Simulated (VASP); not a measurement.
# Ge (Fd-3m) in VASP: notebook

The runs below take Ge through single point, relaxation of cell and atoms, with r2SCAN.

All numbers are computed with VASP 6.6.1; they aren't measurements. Logs are shortened: lines on timing, memory, paths and dates and some standing lists are left out, and cuts for length are marked.

### Step 1. The cell of the first run

The structure is cubic, space group Fd-3m (No. 227). The conventional cell has a = 5.674 Å, b = 5.674 Å, c = 5.674 Å, α = 90.00°, β = 90.00°, γ = 90.00°. Within 3.2 Å of Ge (site symmetry -43m) lie 4 Ge at 2.46 Å.

### Step 2. Single point, r2SCAN

Contents of POSCAR:

```
Ge
1.0
    0.0000000000      2.8367729578      2.8367729578
    2.8367729578      0.0000000000      2.8367729578
    2.8367729578      2.8367729578      0.0000000000
Ge
2
Direct
    0.0000000000      0.0000000000      0.0000000000
    0.2500000000      0.2500000000      0.2500000000
```

Contents of INCAR.step1:

```
PREC = Accurate
ENCUT = 520
ISMEAR = 0
SIGMA = 0.02
LREAL = False
LASPH = True
NELM = 80
NBANDS = 21
GGA = PE
ALGO = Normal
EDIFF = 1E-4
LWAVE = True
LCHARG = False
```

Contents of INCAR.step2:

```
PREC = Accurate
ENCUT = 520
EDIFF = 1E-7
ISMEAR = 0
SIGMA = 0.02
LREAL = False
LASPH = True
NELM = 80
ALGO = Normal
ISIF = 2
LWAVE = False
LCHARG = True
METAGGA = R2SCAN
LMIXTAU = True
LELF = True
LVHAR = True
NBANDS = 21
ISTART = 1
```

Contents of KPOINTS:

```
Automatic mesh
0
Gamma
  12 12 12
```

Potentials or basis: VASP PAW PBE potentials, release 64 (Ge_d).

Run with:

```bash
> cat potpaw_PBE.64/Ge_d/POTCAR > POTCAR
> cp INCAR.step1 INCAR
> mpirun -np 1 vasp_std > vasp.out
> cp INCAR.step2 INCAR
> mpirun -np 1 vasp_std > vasp.out
```

OUTCAR:

```text
PREC = Accurate
   ENCUT = 520
   EDIFF = 1E-7
   ISMEAR = 0
   LREAL = False
   LASPH = True
   NELM = 80
   ISIF = 2
   METAGGA = R2SCAN
   ISTART = 1

 ion  position               nearest neighbor table
   1  0.000  0.000  0.000-   2 2.46   2 2.46   2 2.46   2 2.46
   2  0.250  0.250  0.250-   1 2.46   1 2.46   1 2.46   1 2.46

  LATTYP: Found a face centered cubic cell.
 ALAT       =     5.6735459156

  Lattice vectors:

 A1 = (   0.0000000000,   2.8367729578,   2.8367729578)
 A2 = (   2.8367729578,   0.0000000000,   2.8367729578)
 A3 = (   2.8367729578,   2.8367729578,   0.0000000000)

Analysis of symmetry for initial positions (statically):
=====================================================================
 Subroutine PRICEL returns:
 Original cell was already a primitive cell.

 Routine SETGRP: Setting up the symmetry group for a
 face centered cubic supercell.

 Subroutine GETGRP returns: Found 48 space group operations
 (whereof 24 operations were pure point group operations)
 out of a pool of 48 trial point group operations.

The static configuration has the point symmetry T_d .
 The point group associated with its full space group is O_h .

Analysis of symmetry for dynamics (positions and initial velocities):
=====================================================================
 Subroutine PRICEL returns:
 Original cell was already a primitive cell.

 Routine SETGRP: Setting up the symmetry group for a
 face centered cubic supercell.

 Subroutine GETGRP returns: Found 48 space group operations
 (whereof 24 operations were pure point group operations)
 out of a pool of 48 trial point group operations.

The dynamic configuration has the point symmetry T_d .
 The point group associated with its full space group is O_h .

 Subroutine INISYM returns: Found 48 space group operations
 (whereof 24 operations are pure point group operations),
 and found     1 'primitive' translations

----------------------------------------------------------------------------------------

                                     Primitive cell

  volume of cell :      45.6566

  direct lattice vectors                    reciprocal lattice vectors
     0.000000000  2.836772958  2.836772958    -0.176256615  0.176256615  0.176256615
     2.836772958  0.000000000  2.836772958     0.176256615 -0.176256615  0.176256615
     2.836772958  2.836772958  0.000000000     0.176256615  0.176256615 -0.176256615

  length of vectors
     4.011802790  4.011802790  4.011802790     0.305285413  0.305285413  0.305285413

[... 79 lines left out ...]
   NELM   =     80;   NELMIN=  2; NELMDL=  0     # of ELM steps
   EDIFF  = 0.1E-06   stopping-criterion for ELM
   LREAL  =      F    real-space projection
   EDIFFG = 0.1E-05   stopping-criterion for IOM
   NSW    =      0    number of steps for IOM
   IBRION =     -1    ionic relax: 0-MD 1-quasi-New 2-CG
   NFREE  =      0    steps in history (QN), initial steepest desc. (CG)
   ISIF   =      2    stress and relaxation
   ISYM   =      2    0-nonsym 1-usesym 2-fastsym
   POTIM  = 0.5000    time-step for ionic-motion
   TEBEG  =    0.0;   TEEND  =   0.0 temperature during run
   PSTRESS=    0.0 pullay stress
   NELECT =      28.0000    total number of electrons
   NUPDOWN=      -1.0000    fix difference up-down
   EMIN   =  10.00;   EMAX   =-10.00  energy-range for DOS
   EFERMI =   0.00;   METHOD = LEGACY
   ISMEAR =     0;   SIGMA  =   0.02  broadening in eV -4-tet -1-fermi 0-gaus
   EFERMI_NEDOS =   21; number of points for ismear=-14 and -15
   IALGO  =     38    algorithm
   IMIX   =      4    mixing-type and parameters
     AMIX     =   0.40;   BMIX     =  1.00
     AMIX_MAG =   1.60;   BMIX_MAG =  1.00
  volume/ion in A,a.u.               =      22.83       154.05
  Fermi-wavevector in a.u.,A,eV,Ry     =   1.390890  2.628402 26.321508  1.934576
  Thomas-Fermi vector in A             =   2.514782
   LORBIT       =      0    0 simple, 1 ext, 2 COOP (PROOUT), +10 PAW based schemes
   METAGGA = R2SCAN    functional components
   LHFCALC =     F    Hartree Fock is set to
   AEXX    =    0.0000 exact exchange contribution
   IVDW    =     0    specifies the selected vdW correction
   LEPSILON=     F    determine dielectric tensor
   LRPA    =     F    only Hartree local field effects (RPA)
 non-spin polarized calculation
 Gauss-broadening in eV      SIGMA  =   0.02
  energy-cutoff  :      520.00
  volume of cell :       45.66
 maximum number of plane-waves:      1248
 NGX is ok and might be reduce to    30
   NGX = 15   NGY = 15   NGZ = 15

 number of electron      28.0000015 magnetization

 Free energy of the ion-electron system (eV)
  ---------------------------------------------------
  ext. energy  EPLUGINS =         0.00000000
  ---------------------------------------------------
  free energy    TOTEN  =       -27.74438037 eV

  energy without entropy =      -27.74438037  energy(sigma->0) =      -27.74438037

 E-fermi :   4.9188     XC(G=0): -10.7762

 val. band max:        4.7191992493   @ k =   0.0000   0.0000   0.0000
 cond. band min:       5.0427163590   @ k =   0.0000   0.0000   0.0000
 fundamental gap:      0.3235171098
 Fermi energy:         4.9188183012

 k-point     1 :       0.0000    0.0000    0.0000
  band No.  band energies     occupation
      1     -20.7638      2.00000
      2     -20.7638      2.00000
      3     -20.7638      2.00000
      4     -20.7250      2.00000
      5     -20.7250      2.00000
      6     -20.5120      2.00000
[... 565 lines left out ...]
     20      14.9210      0.00000
     21      15.7090      0.00000

 [... further k-points ...]

------------------------ aborting loop because EDIFF is reached ----------------------------------------

  FORCE on cell =-STRESS in cart. coord.  units (eV):
  Direction    XX          YY          ZZ          XY          YZ          ZX
  --------------------------------------------------------------------------------------
  -------------------------------------------------------------------------------------
  Total        0.0280311      0.0280311      0.0280311      0.0000000      0.0000000      0.0000000
  in kB        0.9836648      0.9836648      0.9836648      0.0000000      0.0000000      0.0000000
  external PRESSURE =       0.9836648 kB  Pullay stress =       0.0000000 kB

 VOLUME and BASIS-vectors are now :
 -----------------------------------------------------------------------------
  energy-cutoff  :      520.00
  volume of cell :       45.66
      direct lattice vectors                 reciprocal lattice vectors
     0.000000000  2.836772958  2.836772958    -0.176256615  0.176256615  0.176256615
     2.836772958  0.000000000  2.836772958     0.176256615 -0.176256615  0.176256615
     2.836772958  2.836772958  0.000000000     0.176256615  0.176256615 -0.176256615

 POSITION                                       TOTAL-FORCE (eV/Angst)
 -----------------------------------------------------------------------------------
      0.00000      0.00000      0.00000         0.000000      0.000000      0.000000
      1.41839      1.41839      1.41839        -0.000000     -0.000000     -0.000000
 -----------------------------------------------------------------------------------
    total drift:                                0.000000     -0.000000      0.000000

  FREE ENERGIE OF THE ION-ELECTRON SYSTEM (eV)
  ---------------------------------------------------
  free  energy   TOTEN  =       -27.7443803703 eV

  energy  without entropy=      -27.7443803703  energy(sigma->0) =      -27.74438037
```

Run time: 3.4 min. Hardware: 1 thread of Intel Xeon 6975P-C, shared host; peak memory 0.2 GiB.

Results:

* Free energy: -27.7444 eV
* Pressure: 0.1 GPa
* Band gap on the k mesh: 0.32 eV, direct

Levels at points of the mesh, in eV from the valence-band top:
```csv
k point,band 11,band 12,band 13,band 14,band 15,band 16,band 17,band 18
"(0.00, 0.00, 0.00)",-13.24,0.00,0.00,0.00,0.32,2.71,2.71,2.71
"(0.50, 0.00, 0.00)",-11.07,-7.83,-1.47,-1.47,0.42,3.99,3.99,7.65
"(0.50, 0.50, 0.00)",-9.18,-9.18,-3.20,-3.20,0.98,0.98,10.03,10.03
```

Caveat: the PAW data sets were made with another functional, which shifts forces and pressure a little. A k mesh can miss the band edges.

### Step 3. Relaxation of cell and atoms, r2SCAN

POSCAR is that of step 2.

Contents of INCAR.step1:

```
SYSTEM = Ge
PREC = Accurate ; ENCUT = 600
ISMEAR = 0 ; SIGMA = 0.02
LREAL = .False. ; LASPH = .True.
NELM = 80 ; GGA = PE
ALGO = Normal ; EDIFF = 1E-4
LWAVE = .True. ; LCHARG = .False.
```

Contents of INCAR.step2:

```
SYSTEM = Ge
PREC = Accurate ; ENCUT = 600
EDIFF = 1E-6 ; ISMEAR = 0
SIGMA = 0.02 ; LREAL = .False.
LASPH = .True. ; NELM = 80
ALGO = Normal ; ISIF = 3
LWAVE = .False. ; LCHARG = .False.
METAGGA = R2SCAN ; LMIXTAU = .True.
IBRION = 2 ; NSW = 80
EDIFFG = -0.01 ; ISTART = 1
```

Contents of KPOINTS:

```
regular mesh
0
Gamma
  12 12 12
  0 0 0
```

Potentials or basis: VASP PAW PBE potentials, release 64 (Ge_d).

Run with:

```bash
> cat potpaw_PBE.64/Ge_d/POTCAR > POTCAR
> cp INCAR.step1 INCAR
> mpirun -np 1 vasp_std > vasp.out
> cp INCAR.step2 INCAR
> mpirun -np 1 vasp_std > vasp.out
```

Run time: 8 min. Hardware: 1 thread of Oxide Virtual Turin-like, shared host; peak memory 0.2 GiB.

It converged, with:

```yaml
Free_energy: -27.7458 eV
Relaxed_volume: 22.87 Å³/atom
Relaxed_cell: a = 4.014 Å, b = 4.014 Å, c = 4.014 Å, α = 60.00°, β = 60.00°, γ = 60.00°
Space_group_after_relaxing_to_0.05_Å: Fd-3m (No. 227)
Energy_gained_by_relaxing: 0.0 meV/atom
Ionic_steps: 3
Pressure_after_relaxing: 0.0 GPa
Band_gap_on_the_k_mesh: 0.31 eV, direct
```

Final structure:
```yaml
crystal:
  lattice:
    - [0.00000, 2.83852, 2.83852]
    - [2.83852, 0.00000, 2.83852]
    - [2.83852, 2.83852, 0.00000]
  atoms:
    - { symbol: Ge, position: [0.00000, 0.00000, 0.00000] }
    - { symbol: Ge, position: [0.25000, 0.25000, 0.25000] }
```

Levels at points of the mesh, in eV from the valence-band top:
```
           k point  band 12  band 13  band 14  band 15  band 16  band 17
(0.00, 0.00, 0.00)     0.00     0.00     0.00     0.31     2.71     2.71
(0.50, 0.00, 0.00)    -7.82    -1.47    -1.47     0.41     3.99     3.99
(0.50, 0.50, 0.00)    -9.18    -3.19    -3.19     0.99     0.99    10.02
```

Caveat: the PAW data sets were made with another functional, which shifts forces and pressure a little. A k mesh can miss the band edges.
